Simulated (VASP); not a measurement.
A run of VASP 6.6.1 is set up as follows.

Contents of INCAR:

```
SYSTEM = TiSe
ALGO = Normal
EDIFF = 1E-6
ENCUT = 500
GGA = PE
GGA_COMPAT = .FALSE.
ISIF = 2
ISMEAR = 0
ISPIN = 2
LASPH = .TRUE.
LCHARG = .TRUE.
LDAU = .TRUE.
LDAUJ = 0 0
LDAUL = 2 -1
LDAUPRINT = 1
LDAUTYPE = 2
LDAUU = 7 0
LELF = .TRUE.
LMAXMIX = 4
LORBIT = 11
LREAL = .FALSE.
LVHAR = .TRUE.
LWAVE = .FALSE.
MAGMOM = 1.94 -0.1
NBANDS = 20
NELM = 200
PREC = Accurate
SIGMA = 0.05
```

KPOINTS

```
k-points
0
G
  6 6 6
  0 0 0
```

Contents of POSCAR:

```
TiSe
1.0
    3.4034008100      0.0000000000      0.0000000000
    0.0000000000      3.4034008100      0.0000000000
    0.0000000000      0.0000000000      3.4034008100
Ti Se
1 1
Direct
    0.0000000000      0.0000000000      0.0000000000
    0.5000000000      0.5000000000      0.5000000000
```

Potentials or basis: VASP PAW PBE potentials, release 64 (Ti_sv, Se).

Command:

```console
$ cat potpaw_PBE.64/Ti_sv/POTCAR potpaw_PBE.64/Se/POTCAR > POTCAR
$ mpirun -np 1 vasp_std > vasp.out
```

Task: Predict the net moment.

Result: 2.00 μB per cell.

Task: What does it give for the pressure?

Result: 6.5 GPa.

Task: Estimate the site moments.

Result: Ti +1.72; Se -0.03 μB.

Eigenvalues of the final occupation matrices:
```tsv
site	spin	trace	eigenvalues
site 1 d	1	1.83	0.05 0.05 0.05 0.84 0.84
site 1 d	2	0.12	0.01 0.01 0.04 0.04 0.04
```

The state reached can hang on the start; a lower one may exist.

The PBE+U single point behind this (2 atoms in its input) needed 34 s of wall time on one MPI rank of Intel Xeon Platinum 8488C (Sapphire Rapids). The host was shared with other jobs, which can slow a run.
